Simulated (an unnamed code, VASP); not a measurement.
# One calculation of Ti3AlB3, two programs

```xyz
7
Lattice="3.1769 0.0000 0.0000 0.0000 3.1799 0.0000 0.0000 0.0000 8.7080" Properties=species:S:1:pos:R:3 pbc="T T T"
Ti    0.0000    0.0000    0.0000
Ti    1.5884    1.5900    2.2533
Ti    1.5884    1.5900    6.4547
Al    0.0000    0.0000    4.3540
B     1.5884    1.5900    0.0000
B     0.0000    0.0000    2.2788
B     0.0000    0.0000    6.4292
```

Change from the starting cell: species swapped into the Mg3BN3 type (Pmmm, No. 47).

Alike in both runs: functional PBE; k mesh 5 × 5 × 2; occupations gaussian, width 0.2 eV; no spin polarisation.

The unnamed code relaxed the structure, and its values are those at the end. VASP's run is a single point on that final structure, the one shown.

|  | VASP | unnamed code |
| --- | --- | --- |
| version | VASP 6.6.1 | unnamed code |
| potentials or method | VASP PAW PBE potentials, release 64 (Ti_sv, Al, B) | scalar-relativistic, plane waves, PAW |
| plane-wave cutoff (eV) | 500 | 420 |
| valence electrons in the cell | 48 | 48 |

VASP gave:

* gap on the k mesh at the Fermi level (eV): none
* pressure (GPa): 0.0
* rms of the force components (eV/Å): 0.007

Task: What did the unnamed code give for the same quantities?

Result: gap on the k mesh at the Fermi level (eV): none; pressure (GPa): 0.0; rms of the force components (eV/Å): 0.008.

A gap of «none» marks a metal or a gap that the smearing closes.

The k mesh is coarse, so the values compare programs but aren't converged.

Run times:

|  | unnamed code | VASP |
| --- | --- | --- |
| wall time | 30 s | not given |
| run on | 1 thread | 1 core |
| processor | Arm Neoverse V2 | Intel Xeon 6975P-C (Granite Rapids) |
| launch command | `dft run input.yaml --threads 1 --pin off --max-ram 2560MiB --backend cpu --events-out ev --progress --plain --runs-dir out` | `mpirun -np 1 vasp_std > vasp.out` |

Each run was timed once on a shared host, so it is rough. The unnamed code's time covers its whole relaxation, of 9 steps. The unnamed code was a development build.
